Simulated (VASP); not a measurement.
# H2W8C8N: single point with PBE

H2W8C8N, a slab with vacuum:

```
W C N H
1.0
     5.80316    0.00000    0.00000
    -2.90158    5.02568    0.00000
     0.00000    0.00000   17.25801
W C N H
8 8 1 2
Cartesian
  0.0000 0.0000 1.0000
  0.0016 0.0363 3.8883
  -1.4508 2.5128 1.0000
  -1.4246 2.5372 3.8378
  2.9016 0.0000 1.0000
  2.9013 0.0100 3.8893
  1.4508 2.5128 1.0000
  1.4272 2.5346 3.8362
  1.4376 0.8316 2.3110
  1.4845 0.9223 4.9857
  0.0001 3.3447 2.3041
  0.0035 3.3714 5.0124
  4.3648 0.8321 2.3112
  4.3183 0.9246 4.9832
  2.9018 3.3579 2.3340
  2.9024 3.2384 5.1286
  -0.0079 -0.9740 6.1830
  -0.8979 -0.6503 6.5811
  0.8646 -0.6315 6.6028
```

```json
{"Program": "VASP 6.6.1", "Task": "single point", "Functional": "PBE", "Potentials or basis": "VASP PAW PBE potentials, release 64 (W_sv, C, N, H)", "Cutoff": "520 eV", "k mesh": "2 × 2 × 1", "Occupations": "fermi-dirac, width 0.1 eV", "Spin": "no spin polarisation", "Dipole correction": "no", "Further INCAR settings": "LREAL = Auto; ALGO = Normal; EDIFF = 1e-07; NBANDS = 90"}
```

| Item | Value |
| --- | --- |
| Largest force | 0.283 eV/Å |
| Band gap on the k mesh | zero (an odd number of electrons rules out a gap without spin polarisation) |

Forces on the atoms (eV/Å):
```
W   -0.010 -0.092  0.267
W   -0.032 -0.034 -0.021
W   -0.184  0.063 -0.188
W   -0.017  0.015 -0.024
W    0.003 -0.053 -0.057
W    0.031 -0.021 -0.035
W    0.186  0.068 -0.199
W    0.014  0.050 -0.002
C    0.004 -0.006 -0.009
C    0.010  0.022  0.076
C    0.002  0.000 -0.022
C   -0.012  0.001  0.107
C    0.008 -0.006 -0.010
C    0.003 -0.007  0.090
C    0.004  0.004 -0.010
C    0.023 -0.033 -0.011
N   -0.058  0.110  0.137
H    0.027 -0.025 -0.021
H   -0.002 -0.057 -0.068
```

Levels at points of the mesh, in eV from the Fermi level:
```csv
k point,band 72,band 73,band 74,band 75,band 76,band 77,band 78,band 79,band 80,band 81
"(0.00, 0.00, 0.00)",-0.08,0.06,0.10,0.10,0.11,0.55,0.94,1.25,1.30,1.95
"(0.50, 0.00, 0.00)",-1.38,-1.21,-1.09,-0.68,-0.60,0.14,0.85,0.96,1.24,1.28
"(0.00, 0.50, 0.00)",-1.36,-1.26,-0.81,-0.74,-0.59,-0.10,0.59,1.00,1.10,1.23
"(0.50, 0.50, 0.00)",-1.38,-1.22,-1.09,-0.68,-0.59,0.13,0.85,0.96,1.24,1.27
```

Wall time 12 min on 1 thread of Oxide Virtual Turin-like Processor, on a shared host, peak memory 0.63 GiB.

Caveat: the k points lie up to 0.63 Å⁻¹ apart, too coarse for converged energies and pressures of a metal; there is no dipole correction, which matters where the two faces differ; spin-orbit coupling is left out, which moves the levels of the heavy elements; an odd number of electrons without spin polarisation forces a metal; a magnetic or distorted state may lie lower.
